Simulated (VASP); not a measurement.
Input of a VASP 6.6.1 run:

The input INCAR:

```
SYSTEM = CoO
PREC     = Accurate       ! precision mode
ENCUT    = 700            ! plane-wave cutoff, eV
EDIFF    = 1E-6           ! SCF threshold, eV
ISMEAR   = 0              ! smearing method
SIGMA    = 0.05           ! smearing width, eV
LREAL    = .FALSE.        ! projectors in reciprocal space
LASPH    = .TRUE.         ! aspherical terms in the spheres
NELM     = 200            ! most SCF steps
ALGO     = Normal         ! electronic algorithm
ISIF     = 2              ! what is computed and relaxed
LWAVE    = .FALSE.        ! write WAVECAR
LCHARG   = .FALSE.        ! write CHGCAR
ISPIN    = 2              ! spin polarisation
MAGMOM   = 1.48 2.68 0 0  ! initial moments
LORBIT   = 11             ! projections on sites
LMAXMIX  = 4              ! l up to which the mixer works
LDAU     = .TRUE.         ! DFT+U
LDAUTYPE = 2            
LDAUL    = 2 -1           ! shell
LDAUU    = 3.3 0          ! U, eV
LDAUJ    = 0 0          
LDAUPRINT= 1            
GGA      = PE             ! functional
NBANDS   = 35             ! bands
GGA_COMPAT= .FALSE.
```

KPOINTS

```
regular mesh
0
G
  6 6 4
  0 0 0
```

POSCAR

```
CoO
1.0
    2.9716444736      0.0000000000      0.0000000000
   -1.4858222368      2.5735196052      0.0000000000
    0.0000000000      0.0000000000      5.0171135671
Co O
2 2
Direct
    0.0000000000      0.0000000000      0.0000000000
    0.0000000000      0.0000000000      0.5000000000
    0.3333333333      0.6666666667      0.2454700019
    0.6666666667      0.3333333333      0.7545299981
```

Potentials or basis: VASP PAW PBE potentials, release 64 (Co_sv, O).

Run with:

```console
$ cat potpaw_PBE.64/Co_sv/POTCAR potpaw_PBE.64/O/POTCAR > POTCAR
$ mpirun -np 1 vasp_std > vasp.out
```

(1) Predict the band gap on the k mesh.

(2) What does it give for the pressure?

Results:

(1) zero (filled and empty bands overlap).

(2) 9.2 GPa.

Caveat: the k points lie up to 0.41 Å⁻¹ apart.

The PBE+U single point behind this (4 atoms in its input) took 85 s of wall time on one MPI rank of AMD EPYC 9R45 (Zen 5). The host was shared, so the time is rough.
